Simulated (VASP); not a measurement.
Input of a VASP 6.6.1 run:

The input POSCAR:

```
Hg
1.0
    1.9297661697      1.1141510175      2.0251407812
   -1.9297661697      1.1141510175      2.0251407812
    0.0000000000     -2.2283020350      2.0251407812
Hg
1
Direct
    0.0000000000      0.0000000000      0.0000000000
```

The input INCAR.step1:

```
  PREC = Accurate
  ENCUT = 520
  ISMEAR = 0
  SIGMA = 0.1
  LREAL = False
  LASPH = True
  NELM = 80
  NBANDS = 12
  GGA = PE
  ALGO = Normal
  EDIFF = 1E-4
  LWAVE = True
  LCHARG = False
```

File INCAR.step2:

```
  PREC = Accurate
  ENCUT = 520
  EDIFF = 1E-7
  ISMEAR = 0
  SIGMA = 0.1
  LREAL = False
  LASPH = True
  NELM = 80
  ALGO = Normal
  ISIF = 2
  LWAVE = False
  LCHARG = True
  METAGGA = R2SCAN
  LMIXTAU = True
  LELF = True
  LVHAR = True
  NBANDS = 12
  ISTART = 1
```

The input KPOINTS:

```
regular mesh
0
Gamma
  12 12 12
```

Potentials or basis: VASP PAW PBE potentials, release 64 (Hg).

Launch:

```console
$ cat potpaw_PBE.64/Hg/POTCAR > POTCAR
$ cp INCAR.step1 INCAR
$ mpirun -np 1 vasp_std > vasp.out
$ cp INCAR.step2 INCAR
$ mpirun -np 1 vasp_std > vasp.out
```

Task: Estimate the band gap on the k mesh.

Result: Zero (bands 6 and 7 overlap by 4.19 eV).

Task: Estimate the pressure.

Result: 1.3 GPa.

Stress tensor (GPa, compression positive):
```
1.25 0.00 0.00
0.00 1.25 0.00
0.00 0.00 1.44
```

Caveat: the PAW data sets were made with another functional, which shifts forces and pressure a little; spin-orbit coupling is left out, which moves the levels of the heavy elements.

Time and hardware: the r2SCAN single point behind this needed 3.3 min of wall time on one MPI rank of Intel Xeon 8259CL. The host was shared, so the time is rough.
